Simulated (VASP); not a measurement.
# MnB6 (P6/mmm) in VASP: relaxation of cell and atoms with PBE

Aim: the relaxation of cell and atoms of MnB6 with PBE.

Program: VASP 6.6.1. These are calculated values, not measurements. Logs are shortened: lines on timing, memory, paths and dates and some standing lists are left out, and cuts for length are marked.

### Step 1. The cell of the first run

It takes space group P6/mmm (No. 191, hexagonal). The conventional cell has a = 3.565 Å, b = 3.565 Å, c = 5.360 Å, α = 90.00°, β = 90.00°, γ = 120.00°. Within 2.8 Å of Mn (site symmetry 6/mmm) lie 12 B at 2.09 Å. B (site symmetry 2mm) has 5 B at 1.78 to 2.17 Å and 2 Mn at 2.09 Å within 2.4 Å.

The cell was built from a structure type or drawn by symmetry, and may not be a known phase.

### Step 2. Relaxation of cell and atoms, PBE

INCAR

```
SYSTEM = MnB6
PREC = Accurate
ENCUT = 600
EDIFF = 1E-6
ISMEAR = 0
SIGMA = 0.1
LREAL = .FALSE.
LASPH = .TRUE.
NELM = 60
ALGO = Normal
ISIF = 3
LWAVE = .FALSE.
LCHARG = .FALSE.
GGA = PE
IBRION = 2
NSW = 100
EDIFFG = -0.01
```

KPOINTS

```
Automatic mesh
0
G
  12 12 6
  0 0 0
```

POSCAR

```
MnB6
1.0
    3.5653632520      0.0000000000      0.0000000000
   -1.7826816260      3.0876951499      0.0000000000
    0.0000000000      0.0000000000      5.3604032785
Mn B
1 6
Direct
    0.0000000000      0.0000000000      0.5000000000
    0.5000000000      0.5000000000      0.2972758343
    0.0000000000      0.5000000000      0.2972758343
    0.5000000000      0.0000000000      0.2972758343
    0.0000000000      0.5000000000      0.7027241657
    0.5000000000      0.0000000000      0.7027241657
    0.5000000000      0.5000000000      0.7027241657
```

Potentials or basis: VASP PAW PBE potentials, release 64 (Mn_pv, B).

Run with:

```bash
$ cat potpaw_PBE.64/Mn_pv/POTCAR potpaw_PBE.64/B/POTCAR > POTCAR
$ mpirun -np 1 vasp_std > vasp.out
```

OUTCAR:

```text
SYSTEM = MnB6
   PREC = Accurate
   ENCUT = 600
   EDIFF = 1E-6
   ISMEAR = 0
   LREAL = .FALSE.
   LASPH = .TRUE.
   NELM = 60
   ISIF = 3
   GGA = PE
   IBRION = 2
   NSW = 100
   EDIFFG = -0.01

 ion  position               nearest neighbor table
   1  0.000  0.000  0.500-   2 2.09   3 2.09   5 2.09   7 2.09   3 2.09   5 2.09   2 2.09   7 2.09
                             4 2.09   6 2.09   6 2.09   4 2.09
   2  0.500  0.500  0.297-   4 1.78   4 1.78   3 1.78   3 1.78   1 2.09   1 2.09
   3  0.000  0.500  0.297-   4 1.78   4 1.78   2 1.78   2 1.78   1 2.09   1 2.09
   4  0.500  0.000  0.297-   2 1.78   3 1.78   2 1.78   3 1.78   1 2.09   1 2.09
   5  0.000  0.500  0.703-   6 1.78   6 1.78   7 1.78   7 1.78   1 2.09   1 2.09
   6  0.500  0.000  0.703-   5 1.78   7 1.78   7 1.78   5 1.78   1 2.09   1 2.09
   7  0.500  0.500  0.703-   6 1.78   6 1.78   5 1.78   5 1.78   1 2.09   1 2.09

  LATTYP: Found a hexagonal cell.
 ALAT       =     3.5653632520
 C/A-ratio  =     1.5034662388

  Lattice vectors:

 A1 = (   3.5653632520,   0.0000000000,   0.0000000000)
 A2 = (  -1.7826816260,   3.0876951499,   0.0000000000)
 A3 = (   0.0000000000,   0.0000000000,   5.3604032785)

Analysis of symmetry for initial positions (statically):
=====================================================================
 Subroutine PRICEL returns:
 Original cell was already a primitive cell.

 Routine SETGRP: Setting up the symmetry group for a
 hexagonal supercell.

 Subroutine GETGRP returns: Found 24 space group operations
 (whereof 24 operations were pure point group operations)
 out of a pool of 24 trial point group operations.

The static configuration has the point symmetry D_6h.

Analysis of symmetry for dynamics (positions and initial velocities):
=====================================================================
 Subroutine PRICEL returns:
 Original cell was already a primitive cell.

 Routine SETGRP: Setting up the symmetry group for a
 hexagonal supercell.

 Subroutine GETGRP returns: Found 24 space group operations
 (whereof 24 operations were pure point group operations)
 out of a pool of 24 trial point group operations.

The dynamic configuration has the point symmetry D_6h.

 Subroutine INISYM returns: Found 24 space group operations
 (whereof 24 operations are pure point group operations),
 and found     1 'primitive' translations

[... 105 lines left out ...]
   LREAL  =      F    real-space projection
   EDIFFG = -.1E-01   stopping-criterion for IOM
   NSW    =    100    number of steps for IOM
   IBRION =      2    ionic relax: 0-MD 1-quasi-New 2-CG
   NFREE  =      1    steps in history (QN), initial steepest desc. (CG)
   ISIF   =      3    stress and relaxation
   ISYM   =      2    0-nonsym 1-usesym 2-fastsym
   POTIM  = 0.5000    time-step for ionic-motion
   TEBEG  =    0.0;   TEEND  =   0.0 temperature during run
   PSTRESS=    0.0 pullay stress
   NELECT =      31.0000    total number of electrons
   NUPDOWN=      -1.0000    fix difference up-down
   EMIN   =  10.00;   EMAX   =-10.00  energy-range for DOS
   EFERMI =   0.00;   METHOD = LEGACY
   ISMEAR =     0;   SIGMA  =   0.10  broadening in eV -4-tet -1-fermi 0-gaus
   EFERMI_NEDOS =   21; number of points for ismear=-14 and -15
   IALGO  =     38    algorithm
   IMIX   =      4    mixing-type and parameters
     AMIX     =   0.40;   BMIX     =  1.00
     AMIX_MAG =   1.60;   BMIX_MAG =  1.00
  volume/ion in A,a.u.               =       8.43        56.89
  Fermi-wavevector in a.u.,A,eV,Ry     =   1.320941  2.496217 23.740613  1.744886
  Thomas-Fermi vector in A             =   2.450731
   LORBIT       =      0    0 simple, 1 ext, 2 COOP (PROOUT), +10 PAW based schemes
   GGA     = PE    functional components
   LHFCALC =     F    Hartree Fock is set to
   AEXX    =    0.0000 exact exchange contribution
   IVDW    =     0    specifies the selected vdW correction
   LEPSILON=     F    determine dielectric tensor
   LRPA    =     F    only Hartree local field effects (RPA)
 conjugate gradient relaxation of ions
 non-spin polarized calculation
 Gauss-broadening in eV      SIGMA  =   0.10
  energy-cutoff  :      600.00
  volume of cell :       59.01
 maximum number of plane-waves:      1989
   NGX = 15   NGY = 15   NGZ = 21

--------------------------------------- Ionic step        1  -------------------------------------------

 number of electron      31.0000014 magnetization

 Free energy of the ion-electron system (eV)
  ---------------------------------------------------
  ext. energy  EPLUGINS =         0.00000000
  ---------------------------------------------------
  free energy    TOTEN  =       -48.67397260 eV

  energy without entropy =      -48.66652152  energy(sigma->0) =      -48.67024706

------------------------ aborting loop because EDIFF is reached ----------------------------------------

  FORCE on cell =-STRESS in cart. coord.  units (eV):
  Direction    XX          YY          ZZ          XY          YZ          ZX
  --------------------------------------------------------------------------------------
  -------------------------------------------------------------------------------------
  Total        0.1316095      0.1316095      0.1335752      0.0000000     -0.0000000      0.0000000
  in kB        3.5732389      3.5732389      3.6266094      0.0000000     -0.0000000      0.0000000
  external PRESSURE =       3.5910291 kB  Pullay stress =       0.0000000 kB
[... 69 lines left out ...]
--------------------------------------- Ionic step        3  -------------------------------------------

 number of electron      31.0000014 magnetization

 Free energy of the ion-electron system (eV)
  ---------------------------------------------------
  ext. energy  EPLUGINS =         0.00000000
  ---------------------------------------------------
  free energy    TOTEN  =       -48.67408173 eV

  energy without entropy =      -48.66660262  energy(sigma->0) =      -48.67034218

 E-fermi :   6.2913     XC(G=0): -11.4346

 val. band max:        6.2833765814   @ k =   0.1667   0.0833   0.0000
 cond. band min:       6.3011000039   @ k =   0.3333   0.0833   0.0000
 fundamental gap:      0.0177234225
 Fermi energy:         6.2912853105

 k-point     1 :       0.0000    0.0000    0.0000
  band No.  band energies     occupation
      1     -41.5527      2.00000
      2     -41.5527      2.00000
      3     -41.5087      2.00000
      4      -8.7435      2.00000
      5      -4.7591      2.00000
      6      -1.2604      2.00000
[... 505 lines left out ...]
      6      -3.9656      2.00000
[... 11 lines left out ...]
     18       9.2140      0.00000
     19       9.5723      0.00000

 [... further k-points ...]
[... 5 lines left out ...]
  --------------------------------------------------------------------------------------
  -------------------------------------------------------------------------------------
  Total       -0.0288172     -0.0288172      0.0619905      0.0000000      0.0000000      0.0000000
  in kB       -0.7812084     -0.7812084      1.6805056      0.0000000      0.0000000      0.0000000
  external PRESSURE =       0.0393629 kB  Pullay stress =       0.0000000 kB
[... 22 lines left out ...]
  FREE ENERGIE OF THE ION-ELECTRON SYSTEM (eV)
  ---------------------------------------------------
  free  energy   TOTEN  =       -48.6740817341 eV

  energy  without entropy=      -48.6666026170  energy(sigma->0) =      -48.67034218

 reached required accuracy - stopping structural energy minimisation
```

Wall time 2.1 min (1 thread of AMD EPYC 9R45 (Zen 5), shared host); peak memory 0.22 GiB.

Results:

- Free energy: -48.6741 eV
- Relaxed volume: 8.44 Å³/atom
- Relaxed cell: a = 3.567 Å, b = 3.567 Å, c = 5.363 Å, α = 90.00°, β = 90.00°, γ = 120.00°
- Space group after relaxing (to 0.1 Å): P6/mmm (No. 191)
- Energy gained by relaxing: 0.0 meV/atom
- Ionic steps: 3
- Pressure after relaxing: 0.0 GPa
- Largest force after relaxing: 0.008 eV/Å
- Band gap on the k mesh: zero (an odd number of electrons rules out a gap without spin polarisation)

Forces in eV/Å, atoms in the order of the input:
```
Mn   0.000  0.000  0.000
B    0.000  0.000  0.008
B    0.000  0.000  0.008
B    0.000  0.000  0.008
B    0.000  0.000 -0.008
B    0.000  0.000 -0.008
B    0.000  0.000 -0.008
```

Stress tensor (GPa, compression positive):
```
-0.08  0.00  0.00
 0.00 -0.08  0.00
 0.00  0.00  0.17
```

Step by step:
| step | energy change (eV) | largest force (eV/Å) | pressure (GPa) | volume (Å³) |
| --- | --- | --- | --- | --- |
| 1 | 0.0000 | 0.0021 | 0.36 | 59.01 |
| 2 | 0.0000 | 0.0163 | -0.22 | 59.17 |
| 3 | -0.0001 | 0.0083 | 0.00 | 59.10 |

Final structure:
```cif
data_structure
_symmetry_space_group_name_H-M 'P 1'
_symmetry_Int_Tables_number 1
_cell_length_a 3.5672
_cell_length_b 3.5672
_cell_length_c 5.3631
_cell_angle_alpha 90.000
_cell_angle_beta 90.000
_cell_angle_gamma 120.000
_cell_volume 59.10
loop_
_atom_site_label
_atom_site_type_symbol
_atom_site_fract_x
_atom_site_fract_y
_atom_site_fract_z
_atom_site_occupancy
Mn1 Mn 0.00000 0.00000 0.50000 1
B1 B 0.50000 0.50000 0.29727 1
B2 B 0.00000 0.50000 0.29727 1
B3 B 0.50000 0.00000 0.29727 1
B4 B 0.00000 0.50000 0.70273 1
B5 B 0.50000 0.00000 0.70273 1
B6 B 0.50000 0.50000 0.70273 1
```

Levels at points of the mesh, in eV from the Fermi level:
```csv
k point,band 12,band 13,band 14,band 15,band 16,band 17,band 18,band 19
"(0.00, 0.00, 0.00)",-4.38,-3.22,-3.22,-0.08,1.73,3.95,3.95,4.19
"(0.50, 0.00, 0.00)",-3.74,-3.60,-1.90,-0.45,-0.41,1.98,2.48,3.43
"(0.00, 0.00, 0.50)",-4.38,-3.08,-3.08,-1.40,0.60,3.17,3.17,3.91
"(0.50, 0.00, 0.50)",-2.71,-2.63,-1.89,-1.55,-0.27,2.46,2.56,2.83
```

Caveat: this functional lacks dispersion, which binds the layers, so the pressure and a relaxed spacing across them are unreliable; the run has no spin polarisation. Spin polarisation is off, so any magnetic state and its effect on volume and gap are missing.
